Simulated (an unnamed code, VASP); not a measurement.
# LaNb2F3: VASP beside the unnamed code

```
La Nb F
1.0
     3.99497    0.00000    0.00000
    -1.99748    3.45975    0.00000
     0.00000    0.00000    8.59054
La Nb F
1 2 3
Direct
  0.00000 0.00000 0.00000
  0.33333 0.66667 0.58770
  0.66667 0.33333 0.41230
  0.33333 0.66667 0.06700
  0.66667 0.33333 0.93300
  0.00000 0.00000 0.50000
```

Change from the starting cell: species swapped into the Y3GeS2 type (P-3m1, No. 164).

Alike in both runs: functional PBE; k mesh 6 × 6 × 2; occupations gaussian, width 0.1 eV; no spin polarisation.

The unnamed code relaxed the structure, and its values are those at the end. VASP's run is a single point on that final structure, the one shown.

```csv
,VASP,unnamed code
version,VASP 6.6.1,unnamed code
potentials or method,"VASP PAW PBE potentials, release 64 (La, Nb_sv, F)","scalar-relativistic, plane waves, PAW"
plane-wave cutoff (eV),520,420
valence electrons in the cell,58,58
```

The unnamed code gave:

```
gap on the k mesh at the Fermi level (eV) : none
pressure (GPa)                            : 0.0
rms of the force components (eV/Å)        : 0.001
```

Q: What did VASP give for the same quantities?

A: gap on the k mesh at the Fermi level (eV): none; pressure (GPa): -0.2; rms of the force components (eV/Å): 0.005.

A gap of «none» marks a metal or a gap that the smearing closes.

The k mesh is coarse, so the values compare programs but aren't converged. Neither program's run includes spin-orbit coupling.

Run times:

|  | VASP | unnamed code |
| --- | --- | --- |
| wall time | not given | 65 s |
| run on | 1 core | 1 thread |
| processor | Intel Xeon Platinum 8559C (Emerald Rapids) | Intel Xeon 6975P-C (Granite Rapids) |
| launch command | `mpirun -np 1 vasp_std > vasp.out` | `dft run input.yaml --threads 1 --pin off --max-ram 2560MiB --backend cpu --events-out ev --progress --plain --runs-dir out` |

Each time is that of a single run on a shared host, so it is rough. The unnamed code's time covers its whole relaxation, of 15 steps. The unnamed code was a development build.
